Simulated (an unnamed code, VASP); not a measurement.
## Two plane-wave programs on Cd2SeO

```
O Cd Se
1.0
     4.09572    0.00000    0.00000
     0.00000    4.09572    0.00000
     0.00000    0.00000    5.46624
O Cd Se
1 2 1
Direct
  0.00000 0.00000 0.00000
  0.00000 0.50000 0.81257
  0.50000 0.00000 0.18743
  0.50000 0.50000 0.50000
```

Alike in both runs: task single point; functional r2SCAN; k mesh 6 × 6 × 4; occupations fermi-dirac, width 0.02 eV; no spin polarisation.

|  | VASP | unnamed code |
| --- | --- | --- |
| version | VASP 6.6.1 | unnamed code |
| potentials or method | VASP PAW PBE potentials, release 64 (O, Cd, Se) | plane waves, PAW |
| plane-wave cutoff (eV) | 520 | 500 |
| valence electrons in the cell | 36 | 62 |

```tsv
	VASP	unnamed code	unnamed code less VASP
pressure (GPa)	-3.3	-3.8	-0.50
rms of the force components (eV/Å)	0.041	0.025	-0.0157
```

VASP's potentials were made for PBE, not for r2SCAN. With one functional, cell and mesh, what is left measures potentials, basis and numerics. VASP's potentials hold 36 valence electrons a cell and the unnamed code's 62, so a difference there can come from the potentials and not from the codes.

Time and hardware:

- unnamed code: 18 s of wall time on 2 threads of an Arm Neoverse N1, started by `dft run input.yaml --threads 2 --pin off --max-ram 2764MiB --backend cpu --events-out ev --progress --plain --runs-dir out`.

Each time is that of a single run on a shared host, so it is rough. A run may also have computed things that aren't shown. The unnamed code was a development build. These times show the scale of the cost.
